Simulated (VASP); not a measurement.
# Cr (Fm-3m) in VASP: a series of runs

The runs below take Cr through single point, with PBE.

Everything below comes from runs of VASP 6.6.1. Logs are shortened: lines on timing, memory, paths and dates and some standing lists are left out, and cuts for length are marked.

## (1) The cell of the first run

It takes space group Fm-3m (No. 225, cubic). The conventional cell has a = 3.646 Å, b = 3.646 Å, c = 3.646 Å, α = 90.00°, β = 90.00°, γ = 90.00°. Within 3.4 Å of Cr (site symmetry m-3m) lie 12 Cr at 2.58 Å.

This isn't the form of Cr at room conditions, which is bcc.

## (2) Single point, PBE, collinear spin, ferromagnetic start (12.12 Å³/atom)

INCAR reads:

```
SYSTEM = Cr
PREC = Accurate
ENCUT = 520
EDIFF = 1E-7
ISMEAR = -1
SIGMA = 0.05
LREAL = .False.
LASPH = .True.
NELM = 150
ALGO = Normal
ISIF = 2
LWAVE = .False.
LCHARG = .False.
ISPIN = 2
MAGMOM = 3
LORBIT = 11
LMAXMIX = 4
GGA = PE
NBANDS = 16
```

KPOINTS reads:

```
regular mesh
0
Gamma
  20 20 20
  0 0 0
```

POSCAR reads:

```
Cr
1.0
    0.0000000000      1.8230911041      1.8230911041
    1.8230911041      0.0000000000      1.8230911041
    1.8230911041      1.8230911041      0.0000000000
Cr
1
Direct
    0.0000000000      0.0000000000      0.0000000000
```

Potentials or basis: VASP PAW PBE potentials, release 64 (Cr_pv).

The run is started by

```sh
$ cat potpaw_PBE.64/Cr_pv/POTCAR > POTCAR
$ mpirun -np 1 vasp_std > vasp.out
```

OUTCAR:

```text
SYSTEM = Cr
   PREC = Accurate
   ENCUT = 520
   EDIFF = 1E-7
   ISMEAR = -1
   LREAL = .False.
   LASPH = .True.
   NELM = 150
   ISIF = 2
   ISPIN = 2
   LORBIT = 11
   GGA = PE

 ion  position               nearest neighbor table
   1  0.000  0.000  0.000-

  LATTYP: Found a face centered cubic cell.
 ALAT       =     3.6461822082

  Lattice vectors:

 A1 = (   0.0000000000,   1.8230911041,   1.8230911041)
 A2 = (   1.8230911041,   0.0000000000,   1.8230911041)
 A3 = (   1.8230911041,   1.8230911041,   0.0000000000)

Analysis of symmetry for initial positions (statically):
=====================================================================
 Subroutine PRICEL returns:
 Original cell was already a primitive cell.

 Routine SETGRP: Setting up the symmetry group for a
 face centered cubic supercell.

 Subroutine GETGRP returns: Found 48 space group operations
 (whereof 48 operations were pure point group operations)
 out of a pool of 48 trial point group operations.

The static configuration has the point symmetry O_h .

Analysis of symmetry for dynamics (positions and initial velocities):
=====================================================================
 Subroutine PRICEL returns:
 Original cell was already a primitive cell.

 Routine SETGRP: Setting up the symmetry group for a
 face centered cubic supercell.

 Subroutine GETGRP returns: Found 48 space group operations
 (whereof 48 operations were pure point group operations)
 out of a pool of 48 trial point group operations.

The dynamic configuration has the point symmetry O_h .

Analysis of structural, dynamic, and magnetic symmetry:
=====================================================================
 Subroutine PRICEL returns:
 Original cell was already a primitive cell.

 Routine SETGRP: Setting up the symmetry group for a
 face centered cubic supercell.

 Subroutine GETGRP returns: Found 48 space group operations
 (whereof 48 operations were pure point group operations)
 out of a pool of 48 trial point group operations.

The overall configuration has the point symmetry O_h .

 Subroutine INISYM returns: Found 48 space group operations
 (whereof 48 operations are pure point group operations),
 and found     1 'primitive' translations

----------------------------------------------------------------------------------------

[... 102 lines left out ...]
   NUPDOWN=      -1.0000    fix difference up-down
   EMIN   =  10.00;   EMAX   =-10.00  energy-range for DOS
   EFERMI =   0.00;   METHOD = LEGACY
   ISMEAR =    -1;   SIGMA  =   0.05  broadening in eV -4-tet -1-fermi 0-gaus
   EFERMI_NEDOS =   21; number of points for ismear=-14 and -15
   IALGO  =     38    algorithm
   IMIX   =      4    mixing-type and parameters
     AMIX     =   0.40;   BMIX     =  1.00
     AMIX_MAG =   1.60;   BMIX_MAG =  1.00
  volume/ion in A,a.u.               =      12.12        81.78
  Fermi-wavevector in a.u.,A,eV,Ry     =   1.631737  3.083536 36.226413  2.662566
  Thomas-Fermi vector in A             =   2.723824
   LORBIT       =     11    0 simple, 1 ext, 2 COOP (PROOUT), +10 PAW based schemes
   GGA     = PE    functional components
   LHFCALC =     F    Hartree Fock is set to
   AEXX    =    0.0000 exact exchange contribution
   IVDW    =     0    specifies the selected vdW correction
   LEPSILON=     F    determine dielectric tensor
   LRPA    =     F    only Hartree local field effects (RPA)
 spin polarized calculation
  energy-cutoff  :      520.00
  volume of cell :       12.12
 maximum number of plane-waves:       335
   NGX =  9   NGY =  9   NGZ =  9

 number of electron      12.0000004 magnetization       0.0000408

 Free energy of the ion-electron system (eV)
  ---------------------------------------------------
  ext. energy  EPLUGINS =         0.00000000
  ---------------------------------------------------
  free energy    TOTEN  =        -9.12660658 eV

  energy without entropy =       -9.11107114  energy(sigma->0) =       -9.11883886

 E-fermi :  10.0607     XC(G=0): -13.3829

 val. band max:       10.0598259645   @ k =   0.4500   0.1500   0.0500
 cond. band min:      10.0740707925   @ k =  -0.4000   0.0500   0.0000
 fundamental gap:      0.0142448280
 Fermi energy:        10.0607327950

 spin component 1

 k-point     1 :       0.0000    0.0000    0.0000
  band No.  band energies     occupation
      1     -32.3406      1.00000
      2     -32.3406      1.00000
      3     -32.3406      1.00000
      4       2.6289      1.00000
      5       9.6506      0.99973
      6       9.6506      0.99973
[... 435 lines left out ...]
      5       9.4747      0.99999
      6       9.6635      0.99965
[... 8 lines left out ...]
     15      37.4217      0.00000
     16      38.4079      0.00000

 [... further k-points ...]

 spin component 2

 k-point     1 :       0.0000    0.0000    0.0000
  band No.  band energies     occupation
      1     -32.3405      1.00000
      2     -32.3405      1.00000
      3     -32.3405      1.00000
      4       2.6289      1.00000
      5       9.6507      0.99973
      6       9.6507      0.99973
[... 435 lines left out ...]
      5       9.4747      0.99999
      6       9.6636      0.99965
[... 8 lines left out ...]
     15      37.4217      0.00000
     16      38.4079      0.00000

 [... further k-points ...]

------------------------ aborting loop because EDIFF is reached ----------------------------------------

  FORCE on cell =-STRESS in cart. coord.  units (eV):
  Direction    XX          YY          ZZ          XY          YZ          ZX
  --------------------------------------------------------------------------------------
  -------------------------------------------------------------------------------------
  Total       -0.3738443     -0.3738443     -0.3738443      0.0000000     -0.0000000      0.0000000
  in kB      -49.4249506    -49.4249506    -49.4249506      0.0000000     -0.0000000      0.0000000
  external PRESSURE =     -49.4249506 kB  Pullay stress =       0.0000000 kB

 VOLUME and BASIS-vectors are now :
 -----------------------------------------------------------------------------
  energy-cutoff  :      520.00
  volume of cell :       12.12
      direct lattice vectors                 reciprocal lattice vectors
     0.000000000  1.823091104  1.823091104    -0.274259470  0.274259470  0.274259470
     1.823091104  0.000000000  1.823091104     0.274259470 -0.274259470  0.274259470
     1.823091104  1.823091104  0.000000000     0.274259470  0.274259470 -0.274259470

 POSITION                                       TOTAL-FORCE (eV/Angst)
 -----------------------------------------------------------------------------------
      0.00000      0.00000      0.00000         0.000000     -0.000000     -0.000000
 -----------------------------------------------------------------------------------
    total drift:                                0.000000     -0.000000      0.000000

  FREE ENERGIE OF THE ION-ELECTRON SYSTEM (eV)
  ---------------------------------------------------
  free  energy   TOTEN  =        -9.1266065799 eV

  energy  without entropy=       -9.1110711401  energy(sigma->0) =       -9.11883886

 total charge

# of ion       s       p       d       tot
------------------------------------------
    1        0.434   6.362   4.175  10.971

 magnetization (x)

# of ion       s       p       d       tot
------------------------------------------
    1       -0.000   0.000   0.000   0.000
```

OSZICAR:

```text
N       E                     dE             d eps       ncg     rms          rms(c)
DAV:   1     0.829812700981E+02    0.82981E+02   -0.62520E+03 16640   0.856E+02
DAV:   2    -0.819606164810E+01   -0.91177E+02   -0.86805E+02 18088   0.247E+02
DAV:   3    -0.971270040587E+01   -0.15166E+01   -0.15127E+01 18560   0.352E+01
DAV:   4    -0.971821976720E+01   -0.55194E-02   -0.55192E-02 19624   0.211E+00
DAV:   5    -0.971826317728E+01   -0.43410E-04   -0.43410E-04 18856   0.168E-01    0.154E+01
DAV:   6    -0.907336911353E+01    0.64489E+00   -0.20376E+00 16696   0.238E+01    0.339E+00
DAV:   7    -0.911474720395E+01   -0.41378E-01   -0.10853E-01 17488   0.305E+00    0.244E+00
DAV:   8    -0.912579897842E+01   -0.11052E-01   -0.58589E-03 18112   0.103E+00    0.924E-01
DAV:   9    -0.912578504691E+01    0.13932E-04   -0.27814E-03 19152   0.735E-01    0.224E-01
DAV:  10    -0.912652606058E+01   -0.74101E-03   -0.83277E-04 17504   0.258E-01    0.892E-02
DAV:  11    -0.912658142987E+01   -0.55369E-04   -0.19161E-05 19904   0.384E-02    0.475E-02
DAV:  12    -0.912660502463E+01   -0.23595E-04   -0.79490E-06 17224   0.445E-02    0.113E-02
DAV:  13    -0.912660565452E+01   -0.62988E-06   -0.21561E-06 18224   0.116E-02    0.538E-03
DAV:  14    -0.912660628757E+01   -0.63305E-06   -0.18213E-07 20008   0.554E-03    0.141E-03
DAV:  15    -0.912660655333E+01   -0.26576E-06   -0.32813E-08  8648   0.175E-03    0.192E-04
DAV:  16    -0.912660657995E+01   -0.26616E-07   -0.50761E-09  8464   0.614E-04
   1 F= -.91266066E+01 E0= -.91188389E+01  d E =-.155354E-01  mag=     0.0000
```

It took 2.2 min on 1 thread of Intel Xeon Platinum 8259CL at 2.50GHz (Skylake/Cascade Lake), shared host; peak memory 0.18 GiB.

What came out:

```
Free energy                                           : -9.1266 eV
Pressure                                              : -4.9 GPa
Band gap on the k mesh                                : zero (filled and empty bands overlap)
Net moment                                            : 0.00 μB per cell
Valence electrons inside the program's atomic spheres : Cr 10.97
```

Levels at points of the mesh, in eV from the Fermi level:
Spin up:
```
           k point  band 2  band 3  band 4  band 5  band 6  band 7  band 8  band 9  band 10  band 11
(0.00, 0.00, 0.00)  -42.40  -42.40   -7.43   -0.41   -0.41   -0.41    1.30    1.30     7.50    19.68
(0.50, 0.00, 0.00)  -42.50  -42.50   -3.82   -0.53   -0.53    0.79    2.46    2.46     7.49     9.14
(0.50, 0.50, 0.00)  -42.68  -42.68   -3.99   -3.17    2.43    2.76    2.76    3.61     7.50    12.11
```
Spin down:
```csv
k point,band 3,band 4,band 5,band 6,band 7,band 8,band 9,band 10
"(0.00, 0.00, 0.00)",-42.40,-7.43,-0.41,-0.41,-0.41,1.30,1.30,7.50
"(0.50, 0.00, 0.00)",-42.50,-3.82,-0.53,-0.53,0.79,2.46,2.46,7.49
"(0.50, 0.50, 0.00)",-42.68,-3.99,-3.17,2.43,2.76,2.76,3.61,7.50
```

Caveat: the cell stands under tension; the moments typed at the start vanished in this run.

## (3) Single point, PBE, collinear spin, ferromagnetic start (12.36 Å³/atom)

This run uses another cell than the first one, of 12.36 Å³/atom.

INCAR reads:

```
PREC     = Accurate       # precision mode
ENCUT    = 520            # plane-wave cutoff, eV
EDIFF    = 1E-6           # SCF threshold, eV
ISMEAR   = -1             # smearing method
SIGMA    = 0.05           # smearing width, eV
LREAL    = F              # projectors in reciprocal space
LASPH    = T              # aspherical terms in the spheres
NELM     = 150            # most SCF steps
ALGO     = Normal         # electronic algorithm
ISIF     = 2              # what is computed and relaxed
LWAVE    = F              # write WAVECAR
LCHARG   = F              # write CHGCAR
ISPIN    = 2              # spin polarisation
MAGMOM   = 3              # initial moments
LORBIT   = 11             # projections on sites
LMAXMIX  = 4              # l up to which the mixer works
GGA      = PE             # functional
NBANDS   = 16             # bands
```

KPOINTS reads:

```
Automatic mesh
0
Gamma
  20 20 20
```

POSCAR reads:

```
Cr
1.0
    0.0000000000      1.8349296898      1.8349296898
    1.8349296898      0.0000000000      1.8349296898
    1.8349296898      1.8349296898      0.0000000000
Cr
1
Direct
    0.0000000000      0.0000000000      0.0000000000
```

Potentials or basis: VASP PAW PBE potentials, release 64 (Cr_pv).

The run is started by

```sh
$ cat potpaw_PBE.64/Cr_pv/POTCAR > POTCAR
$ mpirun -np 1 vasp_std > vasp.out
```

Run time: 2 min. Hardware: 1 thread of Intel Xeon Platinum 8259CL at 2.50GHz (Skylake/Cascade Lake), shared host; peak memory 0.19 GiB.

It converged, with:

* Free energy: -9.1163 eV
* Pressure: -9.0 GPa
* Band gap on the k mesh: zero (filled and empty bands overlap)
* Net moment: 0.00 μB per cell
* Valence electrons inside the program's atomic spheres: Cr 10.93

Levels at points of the mesh, in eV from the Fermi level:
Spin up:
```csv
k point,band 4,band 5,band 6,band 7,band 8,band 9
"(0.00, 0.00, 0.00)",-7.36,-0.40,-0.40,-0.40,1.26,1.26
"(0.50, 0.00, 0.00)",-3.74,-0.51,-0.51,0.75,2.39,2.39
"(0.50, 0.50, 0.00)",-3.89,-3.09,2.37,2.69,2.69,3.53
```
Spin down:
| k point | band 4 | band 5 | band 6 | band 7 | band 8 | band 9 |
| --- | --- | --- | --- | --- | --- | --- |
| (0.00, 0.00, 0.00) | -7.36 | -0.40 | -0.40 | -0.40 | 1.26 | 1.26 |
| (0.50, 0.00, 0.00) | -3.74 | -0.51 | -0.51 | 0.75 | 2.39 | 2.39 |
| (0.50, 0.50, 0.00) | -3.89 | -3.09 | 2.37 | 2.69 | 2.69 | 3.53 |

Caveat: the cell stands under tension; the moments typed at the start vanished in this run.
